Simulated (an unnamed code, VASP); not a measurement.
YN: VASP beside the unnamed code

POSCAR

```
YN
1.0
    0.0000000000      2.6863963115      2.6863963115
    2.6863963115      0.0000000000      2.6863963115
    2.6863963115      2.6863963115      0.0000000000
Y N
1 1
Direct
    0.0000000000      0.0000000000      0.0000000000
    0.2500000000      0.2500000000      0.2500000000
```

INCAR.step1

```
ALGO = Normal
EDIFF = 1E-5
ENCUT = 660
GGA = PE
GGA_COMPAT = F
ISMEAR = 0
LASPH = T
LCHARG = F
LREAL = F
LWAVE = T
NBANDS = 15
NELM = 120
PREC = Accurate
SIGMA = 0.01
```

File INCAR.step2:

```
ALGO = Normal
EDIFF = 1E-6
ENCUT = 660
GGA_COMPAT = F
ISIF = 2
ISMEAR = 0
ISTART = 1
LASPH = T
LCHARG = T
LELF = T
LMIXTAU = T
LREAL = F
LVHAR = T
LWAVE = F
METAGGA = R2SCAN
NBANDS = 15
NELM = 120
PREC = Accurate
SIGMA = 0.01
```

KPOINTS

```
k-points
0
Gamma
  8 8 8
```

Input for the unnamed code:

```yaml
crystal:
  lattice:
    - [0.0, 2.6863963115, 2.6863963115]
    - [2.6863963115, 0.0, 2.6863963115]
    - [2.6863963115, 2.6863963115, 0.0]
  atoms:
    - { symbol: "Y", position: [0.0, 0.0, 0.0] }
    - { symbol: "N", position: [0.25, 0.25, 0.25] }
kpoints:
  mp_grid: { grid: [8, 8, 8] }
  band_path:
    path:
      - [0.0, 0.0, 0.0]
      - [-0.5, -0.5, 0.0]
      - [-0.375, -0.375, 0.25]
      - [-0.375, 0.0, 0.375]
      - [0.0, 0.0, 0.5]
      - [-0.5, -0.25, 0.25]
    npoints: 1
hamiltonian:
  xc: r2scan
scf:
  occupations: { method: fixed }
  n_extra_bands: 4
output:
  forces: true
  stress: true
  eigenvalues: true
```

Change from the starting cell: hydrostatic strain +2.0%.

Alike in both runs: task single point; functional r2SCAN; k mesh 8 × 8 × 8; no spin polarisation.

|  | VASP | unnamed code |
| --- | --- | --- |
| version | VASP 6.6.1 | unnamed code |
| potentials or method | VASP PAW PBE potentials, release 64 (Y_sv, N) | plane waves, PAW |
| plane-wave cutoff (eV) | 660 | 500 |
| occupations | gaussian, width 0.01 eV | fixed |
| valence electrons in the cell | 16 | 16 |

The unnamed code gave:

| Quantity | Value |
| --- | --- |
| gap on the k mesh at the Fermi level (eV) | 2.35 |
| pressure (GPa) | -6.3 |

Question: Which values does VASP return?

Answer: gap on the k mesh at the Fermi level (eV): 2.36; pressure (GPa): -6.2.

VASP's potentials were made for PBE, not for r2SCAN.
